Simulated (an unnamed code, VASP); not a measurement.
## Sr3SiTe in VASP and in the unnamed code

Contents of INCAR:

```
ALGO     = Fast           # electronic algorithm
EDIFF    = 1E-7           # SCF threshold, eV
EDIFFG   = -0.04          # ionic threshold
ENCUT    = 600            # plane-wave cutoff, eV
GGA      = PE             # functional
IBRION   = 2              # ionic algorithm
ISIF     = 3              # what is computed and relaxed
ISMEAR   = 0              # smearing method
LASPH    = T              # aspherical terms in the spheres
LCHARG   = F              # write CHGCAR
LREAL    = F              # projectors in reciprocal space
LWAVE    = F              # write WAVECAR
NELM     = 60             # most SCF steps
NSW      = 90             # ionic steps
PREC     = Accurate       # precision mode
SIGMA    = 0.1            # smearing width, eV
```

The input KPOINTS:

```
k-points
0
Gamma
  4 4 4
```

File POSCAR:

```
Sr3SiTe
1.0
    5.3461026000      0.0000000000      0.0000000000
    0.0000000000      5.3461026000      0.0000000000
    0.0000000000      0.0000000000      5.1922970100
Sr Si Te
3 1 1
Direct
    0.5000000000      0.0000000000      0.9572292000
    0.0000000000      0.5000000000      0.9572292000
    0.0000000000      0.0000000000      0.5566590000
    0.0000000000      0.0000000000      0.0281081300
    0.5000000000      0.5000000000      0.5007744700
```

Input for the unnamed code:

```yaml
crystal:
  lattice:
    - [5.3461026, 0.0, 0.0]
    - [0.0, 5.3461026, 0.0]
    - [0.0, 0.0, 5.19229701]
  atoms:
    - { symbol: Sr, position: [0.5, 0.0, 0.9572292] }
    - { symbol: Sr, position: [0.0, 0.5, 0.9572292] }
    - { symbol: Sr, position: [0.0, 0.0, 0.556659] }
    - { symbol: Si, position: [0.0, 0.0, 0.02810813] }
    - { symbol: Te, position: [0.5, 0.5, 0.50077447] }
basis:
  ecutwfc: 420
kpoints:
  mp_grid: { grid: [4, 4, 4] }
hamiltonian:
  xc: pbe
scf:
  occupations: { method: gaussian, width: 0.1 }
  lower_state_search: "off"
output:
  forces: true
  stress: true
  eigenvalues: true
relax:
  adjacent_minimum: "off"
  f_tol: 0.04
  max_steps: 70
  cell: { stress_tol: 0.4 }
```

Alike in both runs: task relaxation of cell and atoms; functional PBE; k mesh 4 × 4 × 4; occupations gaussian, width 0.1 eV; no spin polarisation.

```csv
,VASP,unnamed code
version,VASP 6.6.1,unnamed code
potentials or method,"VASP PAW PBE potentials, release 64 (Sr_sv, Si, Te)","scalar-relativistic, plane waves, PAW"
plane-wave cutoff (eV),600,420
valence electrons in the cell,40,50
```

|  | VASP | unnamed code | unnamed code less VASP |
| --- | --- | --- | --- |
| gap on the k mesh at the Fermi level, each at its own relaxed structure (eV) | none | none | - |
| relaxed volume (Å³/atom) | 43.91 | 43.46 | -0.450 |
| relaxed length of the cell vector where the two differ most in proportion (Å) | 6.203 | 6.148 | -0.0558 |

A gap of «none» marks a metal or a gap that the smearing closes. VASP's potentials hold 40 valence electrons a cell and the unnamed code's 50, so a difference there can come from the potentials and not from the codes.

Neither program's run includes spin-orbit coupling. Noted on VASP's run: the volume moved by over 15 %.

Run times:

|  | VASP | unnamed code |
| --- | --- | --- |
| wall time | not given | 181 s |
| run on | 1 core | 1 thread |
| processor | Intel Xeon Platinum 8488C (Sapphire Rapids) | Intel Xeon at 2.5 GHz (Skylake/Cascade Lake) |
| launch command | `mpirun -np 1 vasp_std > vasp.out` | `dft run input.yaml --threads 1 --pin off --max-ram 2560MiB --backend cpu --events-out ev --progress --plain --runs-dir out` |

Each run was timed once on a shared host, so it is rough. The unnamed code's time covers its whole relaxation, of 11 steps. The unnamed code was a development build. These times show the scale of the cost.
